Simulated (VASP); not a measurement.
Set up this calculation in VASP 6.6.1, as the native input.

```
Task                   : relaxation of cell and atoms
Functional             : PBE
Potentials or basis    : VASP PAW PBE potentials, release 64 (Mo_sv, H)
Cutoff                 : 600 eV
k mesh                 : 16 × 16 × 10
Occupations            : gaussian, width 0.1 eV
Spin                   : no spin polarisation
Dipole correction      : no
Further INCAR settings : ALGO = Fast; EDIFF = 1e-06; IBRION = 2; EDIFFG = -0.01; NSW = 80; ISIF = 3
```

The structure of Mo2H lies in POSCAR:

```
Mo2H
1.0
    2.3166347909     -1.5508409000     -0.0665092967
    2.3166347909      1.5508409000     -0.0665092967
   -0.5749161945      0.0000000000      4.7396846310
Mo H
2 1
Direct
    0.7955910226      0.7955910226      0.7299013353
    0.2044089774      0.2044089774      0.2700986647
    0.5000000000      0.5000000000      0.0000000000
```

The input as run:

INCAR

```
  PREC = Accurate
  ENCUT = 600
  EDIFF = 1E-6
  ISMEAR = 0
  SIGMA = 0.1
  LREAL = F
  LASPH = T
  NELM = 80
  ALGO = Fast
  ISIF = 3
  LWAVE = F
  LCHARG = F
  GGA = PE
  IBRION = 2
  NSW = 80
  EDIFFG = -0.01
```

KPOINTS

```
Automatic mesh
0
Gamma
  16 16 10
```

Potentials or basis: VASP PAW PBE potentials, release 64 (Mo_sv, H).

The run is started by

```console
$ cat potpaw_PBE.64/Mo_sv/POTCAR potpaw_PBE.64/H/POTCAR > POTCAR
$ mpirun -np 1 vasp_std > vasp.out
```

Results of the run:

```yaml
Relaxed_volume: 11.33 Å³/atom
Relaxed_cell: a = 2.787 Å, b = 2.787 Å, c = 4.794 Å, α = 97.49°, β = 97.49°, γ = 67.57°
Space_group_after_relaxing_to_0.1_Å: C2/m (No. 12)
Energy_gained_by_relaxing: 0.4 meV/atom
Ionic_steps: 7
Pressure_after_relaxing: 0.0 GPa
Largest_force_after_relaxing: 0.010 eV/Å
Band_gap_on_the_k_mesh: zero (an odd number of electrons rules out a gap without spin polarisation)
```

Run time: 34 min on 1 thread of Oxide Virtual Turin-like Processor, on a shared host, peak memory 0.52 GiB.
